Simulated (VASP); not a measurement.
# Ca31CuO32 (a cell with a defect) in VASP: single point with PBEsol

Aim: the single point of Ca31CuO32 (a cell with a defect) with PBEsol.

Everything below comes from runs of VASP 6.6.1. Logs are shortened: lines on timing, memory, paths and dates and some standing lists are left out, and cuts for length are marked.

## 1. The cell of the first run

The cell holds a defect, 64 atoms: a = 9.535 Å, b = 9.535 Å, c = 9.535 Å, α = 90.00°, β = 90.00°, γ = 90.00°.

## 2. Single point, PBEsol, collinear spin

File INCAR:

```
ALGO     = Normal         # electronic algorithm
EDIFF    = 1E-7           # SCF threshold, eV
ENCUT    = 520            # plane-wave cutoff, eV
GGA      = PS             # functional
ISIF     = 2              # what is computed and relaxed
ISMEAR   = -1             # smearing method
ISPIN    = 2              # spin polarisation
LASPH    = True           # aspherical terms in the spheres
LCHARG   = False          # write CHGCAR
LMAXMIX  = 4              # l up to which the mixer works
LORBIT   = 11             # projections on sites
LREAL    = Auto         
LWAVE    = False          # write WAVECAR
MAGMOM   = 0 0 0 0 0 0 0 0 0 0 0 0 0 0 0 0 0 0 0 0 0 0 0 0 0 0 0 0 0 0 0 0 0 0 0 0 0 0 0 0 0 0 0 0 0 0 0 0 0 0 0 0 0 0 0 0 0 0 0 0 0 0 0 2 # initial moments
NBANDS   = 298            # bands
NELECT   = 512.0        
NELM     = 150            # most SCF steps
PREC     = Accurate       # precision mode
SIGMA    = 0.05           # smearing width, eV
```

File KPOINTS:

```
k-points
0
Gamma
  1 1 1
```

File POSCAR:

```
Ca31CuO32
1.0
    9.5352000000      0.0000000000      0.0000000000
    0.0000000000      9.5352000000      0.0000000000
    0.0000000000      0.0000000000      9.5352000000
O Ca Cu
32 31 1
Direct
    0.2508410000      0.9999810000      0.0002020000
    0.2535290000      0.0000140000      0.5002130000
    0.2535080000      0.4999790000      0.0001870000
    0.2680940000      0.4999370000      0.5002130000
    0.7486660000      0.9999740000      0.0001930000
    0.7459810000      0.9999900000      0.5002140000
    0.7460050000      0.4999820000      0.0001390000
    0.7319630000      0.5000200000      0.5002110000
    0.9997540000      0.2510380000      0.0001760000
    0.9997570000      0.2537210000      0.5001960000
    0.9997670000      0.7489290000      0.0002030000
    0.9997850000      0.7462530000      0.5002080000
    0.4997560000      0.2537280000      0.0001340000
    0.4997080000      0.2686120000      0.5001250000
    0.4997560000      0.7462460000      0.0001470000
    0.4998340000      0.7321050000      0.5002540000
    0.9997490000      0.9999820000      0.2512610000
    0.9997450000      0.9999960000      0.7491250000
    0.9997590000      0.4999640000      0.2539280000
    0.9997100000      0.4999920000      0.7464670000
    0.4997350000      0.0000290000      0.2539720000
    0.4997330000      0.0000050000      0.7464410000
    0.4997350000      0.4999180000      0.2677970000
    0.4997500000      0.5000310000      0.7315320000
    0.2505830000      0.2508150000      0.2510420000
    0.2506430000      0.2508820000      0.7492980000
    0.2506270000      0.7490830000      0.2511040000
    0.2506290000      0.7491030000      0.7493340000
    0.7488300000      0.2508200000      0.2510920000
    0.7488380000      0.2508480000      0.7493060000
    0.7488630000      0.7490860000      0.2510770000
    0.7488890000      0.7491230000      0.7493660000
    0.9997400000      0.9999620000      0.0002210000
    0.9997630000      0.9999860000      0.5002090000
    0.9997210000      0.4999830000      0.0002190000
    0.9995040000      0.4999640000      0.5001910000
    0.4997350000      0.9999740000      0.0001950000
    0.4997220000      0.9996600000      0.5001930000
    0.4997520000      0.4999720000      0.0005640000
    0.2495780000      0.2498120000      0.0002020000
    0.2514440000      0.2516880000      0.5001910000
    0.2496220000      0.7501140000      0.0002120000
    0.2514690000      0.7482360000      0.5002070000
    0.7498730000      0.2498210000      0.0001730000
    0.7480320000      0.2516770000      0.5002120000
    0.7498840000      0.7501470000      0.0002220000
    0.7480440000      0.7482790000      0.5002150000
    0.2495830000      0.9999920000      0.2500390000
    0.2496040000      0.9999650000      0.7503630000
    0.2514810000      0.4999290000      0.2519300000
    0.2514350000      0.4999710000      0.7485100000
    0.7498850000      0.9999940000      0.2500620000
    0.7498950000      0.9999640000      0.7503680000
    0.7479890000      0.4999680000      0.2519440000
    0.7480510000      0.5000220000      0.7485100000
    0.9997450000      0.2498200000      0.2500380000
    0.9997420000      0.2498170000      0.7503590000
    0.9997640000      0.7501170000      0.2500620000
    0.9997550000      0.7501450000      0.7503810000
    0.4997320000      0.2516780000      0.2519070000
    0.4997280000      0.2516880000      0.7484760000
    0.4997490000      0.7482340000      0.2519340000
    0.4997700000      0.7482650000      0.7484940000
    0.4996380000      0.4998060000      0.5004830000
```

Potentials or basis: VASP PAW PBE potentials, release 64 (O, Ca_sv, Cu).

Command:

```sh
> cat potpaw_PBE.64/O/POTCAR potpaw_PBE.64/Ca_sv/POTCAR potpaw_PBE.64/Cu/POTCAR > POTCAR
> mpirun -np 1 vasp_gam > vasp.out
```

OUTCAR:

```text
EDIFF = 1E-7
   ENCUT = 520
   GGA = PS
   ISIF = 2
   ISMEAR = -1
   ISPIN = 2
   LASPH = True
   LORBIT = 11
   LREAL = Auto
   NELECT = 512.0
   NELM = 150
   PREC = Accurate

 ion  position               nearest neighbor table
   1  0.251  1.000  0.000-  37 2.37  40 2.38  48 2.38  49 2.38  42 2.38  33 2.39
   2  0.254  0.000  0.500-  38 2.35  49 2.39  48 2.39  41 2.40  43 2.40  34 2.42
   3  0.254  0.500  0.000-  39 2.35  42 2.39  40 2.39  51 2.40  50 2.40  35 2.42
   4  0.268  0.500  0.500-  64 2.21  41 2.37  50 2.37  43 2.37  51 2.37  36 2.56
   5  0.749  1.000  0.000-  37 2.37  53 2.38  46 2.38  44 2.38  52 2.38  33 2.39
   6  0.746  1.000  0.500-  38 2.35  52 2.39  53 2.39  45 2.40  47 2.40  34 2.42
[... 56 lines left out ...]
  63  0.500  0.748  0.748-  16 2.37  24 2.37  32 2.38  28 2.38  15 2.40  22 2.40
  64  0.500  0.500  0.500-  24 2.20  14 2.20   4 2.21  16 2.22   8 2.22  23 2.22

  LATTYP: Found a simple cubic cell.
 ALAT       =     9.5352000000

  Lattice vectors:

 A1 = (   9.5352000000,   0.0000000000,   0.0000000000)
 A2 = (   0.0000000000,   9.5352000000,   0.0000000000)
 A3 = (   0.0000000000,   0.0000000000,   9.5352000000)

Analysis of symmetry for initial positions (statically):
=====================================================================
 Subroutine PRICEL returns:
 Original cell was already a primitive cell.

 Routine SETGRP: Setting up the symmetry group for a
 simple cubic supercell.

 Subroutine GETGRP returns: Found  1 space group operations
 (whereof  1 operations were pure point group operations)
 out of a pool of 48 trial point group operations.

The static configuration has the point symmetry C_1 .

Analysis of symmetry for dynamics (positions and initial velocities):
=====================================================================
 Subroutine PRICEL returns:
 Original cell was already a primitive cell.

 Routine SETGRP: Setting up the symmetry group for a
 simple cubic supercell.

 Subroutine GETGRP returns: Found  1 space group operations
 (whereof  1 operations were pure point group operations)
 out of a pool of 48 trial point group operations.

The dynamic configuration has the point symmetry C_1 .

Analysis of structural, dynamic, and magnetic symmetry:
=====================================================================
 Subroutine PRICEL returns:
 Original cell was already a primitive cell.

 Routine SETGRP: Setting up the symmetry group for a
 simple cubic supercell.

 Subroutine GETGRP returns: Found  1 space group operations
 (whereof  1 operations were pure point group operations)
 out of a pool of 48 trial point group operations.

The overall configuration has the point symmetry C_1 .

 Subroutine INISYM returns: Found  1 space group operations
 (whereof  1 operations are pure point group operations),
 and found     1 'primitive' translations

----------------------------------------------------------------------------------------

                                     Primitive cell

  volume of cell :     866.9408

  direct lattice vectors                    reciprocal lattice vectors
     9.535200000  0.000000000  0.000000000     0.104874570  0.000000000  0.000000000
     0.000000000  9.535200000  0.000000000     0.000000000  0.104874570  0.000000000
     0.000000000  0.000000000  9.535200000     0.000000000  0.000000000  0.104874570

  length of vectors
     9.535200000  9.535200000  9.535200000     0.104874570  0.104874570  0.104874570

  position of ions in fractional coordinates (direct lattice)
     0.250841000  0.999981000  0.000202000
[... 181 lines left out ...]
   NSW    =      0    number of steps for IOM
   IBRION =     -1    ionic relax: 0-MD 1-quasi-New 2-CG
   NFREE  =      0    steps in history (QN), initial steepest desc. (CG)
   ISIF   =      2    stress and relaxation
   ISYM   =      2    0-nonsym 1-usesym 2-fastsym
   POTIM  = 0.5000    time-step for ionic-motion
   TEBEG  =    0.0;   TEEND  =   0.0 temperature during run
   PSTRESS=    0.0 pullay stress
   NELECT =     512.0000    total number of electrons
   NUPDOWN=      -1.0000    fix difference up-down
   EMIN   =  10.00;   EMAX   =-10.00  energy-range for DOS
   EFERMI =   0.00;   METHOD = LEGACY
   ISMEAR =    -1;   SIGMA  =   0.05  broadening in eV -4-tet -1-fermi 0-gaus
   EFERMI_NEDOS =   21; number of points for ismear=-14 and -15
   IALGO  =     38    algorithm
   IMIX   =      4    mixing-type and parameters
     AMIX     =   0.40;   BMIX     =  1.00
     AMIX_MAG =   1.60;   BMIX_MAG =  1.00
  volume/ion in A,a.u.               =      13.55        91.41
  Fermi-wavevector in a.u.,A,eV,Ry     =   1.373520  2.595577 25.668172  1.886557
  Thomas-Fermi vector in A             =   2.499030
   LORBIT       =     11    0 simple, 1 ext, 2 COOP (PROOUT), +10 PAW based schemes
   GGA     = PS    functional components
   LHFCALC =     F    Hartree Fock is set to
   AEXX    =    0.0000 exact exchange contribution
   IVDW    =     0    specifies the selected vdW correction
   LEPSILON=     F    determine dielectric tensor
   LRPA    =     F    only Hartree local field effects (RPA)
 spin polarized calculation
  energy-cutoff  :      520.00
  volume of cell :      866.94
 maximum number of plane-waves:     11720
 NGX is ok and might be reduce to    70

 number of electron     511.9999812 magnetization      -0.0186349

 number of electron     511.9999812 magnetization       0.0001772

 Free energy of the ion-electron system (eV)
  ---------------------------------------------------
  ext. energy  EPLUGINS =         0.00000000
  ---------------------------------------------------
  free energy    TOTEN  =      -424.78352822 eV

  energy without entropy =     -424.59721395  energy(sigma->0) =     -424.69037108

 E-fermi :   2.5285     XC(G=0): -10.8307

 val. band max:        2.5175973223   @ k =   0.0000   0.0000   0.0000
 cond. band min:       5.9242256748   @ k =   0.0000   0.0000   0.0000
 fundamental gap:      3.4066283524
 Fermi energy:         2.5284866315

 spin component 1

 k-point     1 :       0.0000    0.0000    0.0000
  band No.  band energies     occupation
      1     -35.2482      1.00000
      2     -35.2445      1.00000
      3     -35.2426      1.00000
      4     -35.0136      1.00000
      5     -35.0029      1.00000
      6     -35.0023      1.00000
[... 260 lines left out ...]
    267       7.0164      0.00000
    268       8.1723      0.00000
 Fermi energy:         2.5284866315

 spin component 2

 k-point     1 :       0.0000    0.0000    0.0000
  band No.  band energies     occupation
      1     -35.2482      1.00000
      2     -35.2445      1.00000
      3     -35.2426      1.00000
      4     -35.0136      1.00000
      5     -35.0029      1.00000
      6     -35.0023      1.00000
[... 260 lines left out ...]
    267       7.0164      0.00000
    268       8.1723      0.00000
 [bands above 268 left out]

------------------------ aborting loop because EDIFF is reached ----------------------------------------

  FORCE on cell =-STRESS in cart. coord.  units (eV):
  Direction    XX          YY          ZZ          XY          YZ          ZX
  --------------------------------------------------------------------------------------
  -------------------------------------------------------------------------------------
  Total       -3.4021993     -3.4356423     -3.4109281     -0.0000536     -0.0003846      0.0043939
  in kB       -6.2875422     -6.3493476     -6.3036736     -0.0000991     -0.0007108      0.0081203
  external PRESSURE =      -6.3135211 kB  Pullay stress =       0.0000000 kB

 VOLUME and BASIS-vectors are now :
 -----------------------------------------------------------------------------
  energy-cutoff  :      520.00
  volume of cell :      866.94
      direct lattice vectors                 reciprocal lattice vectors
     9.535200000  0.000000000  0.000000000     0.104874570  0.000000000  0.000000000
     0.000000000  9.535200000  0.000000000     0.000000000  0.104874570  0.000000000
     0.000000000  0.000000000  9.535200000     0.000000000  0.000000000  0.104874570

 POSITION                                       TOTAL-FORCE (eV/Angst)
 -----------------------------------------------------------------------------------
      2.39182      9.53502      0.00193        -0.000771     -0.000315      0.000128
      2.41745      0.00013      4.76963        -0.039285     -0.000152     -0.002705
      2.41725      4.76740      0.00178        -0.039240      0.000047     -0.004618
      2.55633      4.76700      4.76963        -0.107462      0.005477     -0.004760
      7.13868      9.53495      0.00184        -0.002410      0.000473      0.000861
      7.11308      9.53510      4.76964         0.035120      0.002082     -0.002046
[... 56 lines left out ...]
      4.76541      7.13486      7.13704        -0.000929     -0.082160     -0.081574
      4.76415      4.76575      4.77221         0.000471     -0.000664     -0.001975
 -----------------------------------------------------------------------------------
    total drift:                               -0.035136     -0.004933      0.021739

  FREE ENERGIE OF THE ION-ELECTRON SYSTEM (eV)
  ---------------------------------------------------
  free  energy   TOTEN  =      -424.7835282186 eV

  energy  without entropy=     -424.5972139455  energy(sigma->0) =     -424.69037108

 total charge

# of ion       s       p       d       tot
------------------------------------------
    1        1.543   3.446   0.000   4.989
    2        1.543   3.442   0.000   4.985
    3        1.543   3.442   0.000   4.985
    4        1.548   3.400   0.000   4.948
    5        1.543   3.446   0.000   4.989
    6        1.543   3.442   0.000   4.985
[... 56 lines left out ...]
   63        2.040   5.887   0.297   8.224
   64        0.288   0.302   8.986   9.576
--------------------------------------------------
tot        112.899 292.736  18.165 423.800

 magnetization (x)

# of ion       s       p       d       tot
------------------------------------------
    1        0.000   0.000   0.000   0.000
    2        0.000   0.000   0.000   0.000
    3        0.000   0.000   0.000   0.000
    4        0.000   0.000   0.000   0.000
    5        0.000   0.000   0.000   0.000
    6        0.000   0.000   0.000   0.000
[... 56 lines left out ...]
   63       -0.000  -0.000  -0.000  -0.000
   64       -0.000  -0.000   0.000   0.000
--------------------------------------------------
tot          0.000   0.000   0.000   0.000
```

Wall time 51 min (1 thread of Intel Xeon Platinum 8259CL at 2.50GHz (Skylake/Cascade Lake), shared host); peak memory 1.2 GiB.

Results:

| Property | Result |
| --- | --- |
| Free energy | -424.7835 eV |
| Largest force | 0.120 eV/Å |
| Net moment | 0.00 μB per cell |
| Valence electrons inside the program's atomic spheres | O 4.99, 4.95 (each value once); Ca 8.22, 8.21, 8.23 (each value once); Cu 9.58 |

Forces on the atoms (eV/Å):
```
O   -0.001  0.000  0.000
O   -0.039  0.000 -0.003
O   -0.039  0.000 -0.005
O   -0.107  0.005 -0.005
O   -0.002  0.000  0.001
O    0.035  0.002 -0.002
O    0.034  0.000 -0.001
O    0.106 -0.001 -0.005
O   -0.001  0.001  0.001
O    0.000 -0.036  0.001
O   -0.001 -0.001  0.001
O    0.000  0.036  0.000
O   -0.002 -0.035 -0.001
O    0.006 -0.111  0.002
O    0.000  0.036  0.001
O   -0.004  0.106 -0.007
O   -0.001  0.000  0.003
O    0.001  0.000  0.001
O    0.001  0.000 -0.035
O    0.000  0.000  0.038
O    0.001 -0.002 -0.036
O   -0.002  0.002  0.037
O    0.002  0.006 -0.106
O    0.004 -0.002  0.112
O   -0.054 -0.054 -0.053
O   -0.056 -0.055  0.056
O   -0.054  0.056 -0.055
O   -0.055  0.054  0.055
O    0.058 -0.054 -0.057
O    0.055 -0.054  0.056
O    0.056  0.056 -0.055
O    0.054  0.055  0.054
Ca   0.000  0.001 -0.001
Ca  -0.001 -0.001  0.000
Ca   0.001  0.000  0.000
Ca  -0.001  0.000  0.003
Ca   0.001  0.000  0.000
Ca   0.001 -0.002  0.002
Ca  -0.001 -0.001  0.004
Ca   0.023  0.023 -0.002
Ca   0.080  0.082  0.001
Ca   0.020 -0.021 -0.001
Ca   0.082 -0.084  0.001
Ca  -0.020  0.022  0.000
Ca  -0.082  0.085  0.000
Ca  -0.020 -0.022 -0.001
Ca  -0.081 -0.086  0.000
Ca   0.022 -0.001  0.022
Ca   0.021  0.001 -0.022
Ca   0.082  0.002  0.083
Ca   0.081  0.000 -0.083
Ca  -0.020  0.000  0.021
Ca  -0.021  0.002 -0.022
Ca  -0.083 -0.001  0.084
Ca  -0.081 -0.003 -0.084
Ca  -0.001  0.022  0.021
Ca   0.000  0.023 -0.022
Ca   0.000 -0.022  0.021
Ca   0.001 -0.022 -0.023
Ca   0.001  0.084  0.081
Ca   0.001  0.082 -0.081
Ca   0.000 -0.086  0.084
Ca  -0.001 -0.082 -0.082
Cu   0.000 -0.001 -0.002
```

Levels at points of the mesh, in eV from the Fermi level:
Spin up:
```csv
k point,band 255,band 256,band 257,band 258,band 259,band 260
"(0.00, 0.00, 0.00)",-0.16,-0.01,-0.01,3.40,3.40,3.40
```
Spin down:
```csv
k point,band 254,band 255,band 256,band 257,band 258,band 259,band 260,band 261
"(0.00, 0.00, 0.00)",-0.16,-0.16,-0.01,-0.01,3.40,3.40,3.40,4.23
```

Caveat: the k points lie up to 0.66 Å⁻¹ apart; the cell carries a net charge on a neutralising background, which shifts energy and pressure; the cell is charged against a uniform background, so pressure and absolute levels hang on convention; the PAW data sets were made with another functional, which shifts forces and pressure a little; semilocal functionals often make such compounds metallic where correlation or magnetic order opens a gap, which also shifts bond lengths.
